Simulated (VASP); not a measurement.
Here is a VASP 6.6.1 calculation.

POSCAR

```
Sb
1.0
    3.1224020000      0.0000000000      0.0000000000
    0.0000000000      4.3475180000      0.0000000000
   -0.0389150000      0.0000000000      4.4058520000
Sb
2
Direct
    0.0113890000      0.2500000000      0.2411660000
    0.9886110000      0.7500000000      0.7588340000
```

Contents of INCAR.step1:

```
SYSTEM = Sb
PREC = Accurate ; ENCUT = 520
ISMEAR = -1 ; SIGMA = 0.05
LREAL = .FALSE. ; LASPH = .TRUE.
NELM = 100 ; NBANDS = 12
GGA = PE ; ALGO = Normal
EDIFF = 1E-4 ; LWAVE = .TRUE.
LCHARG = .FALSE.
```

The input INCAR.step2:

```
SYSTEM = Sb
PREC = Accurate ; ENCUT = 520
EDIFF = 1E-6 ; ISMEAR = -1
SIGMA = 0.05 ; LREAL = .FALSE.
LASPH = .TRUE. ; NELM = 100
ALGO = Normal ; ISIF = 2
LWAVE = .FALSE. ; LCHARG = .FALSE.
METAGGA = R2SCAN ; LMIXTAU = .TRUE.
NBANDS = 12 ; ISTART = 1
```

File KPOINTS:

```
Automatic mesh
0
G
  5 4 4
  0 0 0
```

Potentials or basis: VASP PAW PBE potentials, release 64 (Sb).

Command:

```bash
$ cat potpaw_PBE.64/Sb/POTCAR > POTCAR
$ cp INCAR.step1 INCAR
$ mpirun -np 1 vasp_std > vasp.out
$ cp INCAR.step2 INCAR
$ mpirun -np 1 vasp_std > vasp.out
```

Task: Predict the pressure.

Result: -0.4 GPa.

Task: Predict the largest force.

Result: 0.180 eV/Å.

Task: Estimate the band gap on the k mesh.

Result: Zero (bands 5 and 6 overlap by 8.29 eV).

Stress tensor (GPa, compression positive):
```
-2.16  0.00 -0.07
 0.00  0.92  0.00
-0.07  0.00 -0.04
```

Caveat: the k points lie up to 0.40 Å⁻¹ apart, too coarse for converged energies and pressures of a metal; the PAW data sets were made with another functional, which shifts forces and pressure a little; spin-orbit coupling is left out, which moves the levels of the heavy elements.

Cost: the r2SCAN single point behind this (2 atoms in its input) needed 25 s (wall time) on one MPI rank of Intel Xeon 6975P-C (Granite Rapids). The host was shared with other jobs.
